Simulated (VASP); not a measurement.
Set up this calculation in VASP 6.6.1, as the native input.

| Item | Value |
| --- | --- |
| Task | single point |
| Functional | PBE |
| Potentials or basis | VASP PAW PBE potentials, release 64 (Si, C) |
| Cutoff | 600 eV |
| k mesh | 7 × 7 × 7 |
| Occupations | fermi-dirac, width 0.1 eV |
| Spin | no spin polarisation |
| Dipole correction | no |
| Further INCAR settings | ALGO = Normal; EDIFF = 1e-06; NBANDS = 11 |

The structure of SiC lies in POSCAR:

```
SiC
1.0
    0.0000000000      2.1699330000      2.1699330000
    2.1699330000      0.0000000000      2.1699330000
    2.1699330000      2.1699330000      0.0000000000
Si C
1 1
Direct
    0.0000000000      0.0000000000      0.0000000000
    0.5000000000      0.5000000000      0.5000000000
```

The input as run:

INCAR

```
SYSTEM = SiC
  PREC = Accurate
  ENCUT = 600
  EDIFF = 1E-6
  ISMEAR = -1
  SIGMA = 0.1
  LREAL = .FALSE.
  LASPH = .TRUE.
  NELM = 120
  ALGO = Normal
  ISIF = 2
  LWAVE = .FALSE.
  LCHARG = .FALSE.
  GGA = PE
  NBANDS = 11
  GGA_COMPAT = .FALSE.
```

KPOINTS

```
Automatic mesh
0
G
  7 7 7
  0 0 0
```

Potentials or basis: VASP PAW PBE potentials, release 64 (Si, C).

The run is started by

```console
$ cat potpaw_PBE.64/Si/POTCAR potpaw_PBE.64/C/POTCAR > POTCAR
$ mpirun -np 1 vasp_std > vasp.out
```

It gave:

* Pressure: -31.9 GPa
* Band gap on the k mesh: zero (bands 4 and 5 overlap by 2.09 eV)

Caveat: the cell stands under tension.

Wall time 6.5 s on 1 thread of Intel(R) Xeon(R) Platinum 8259CL CPU @ 2.50GHz (Skylake/Cascade Lake) (shared host), peak memory 0.15 GiB.
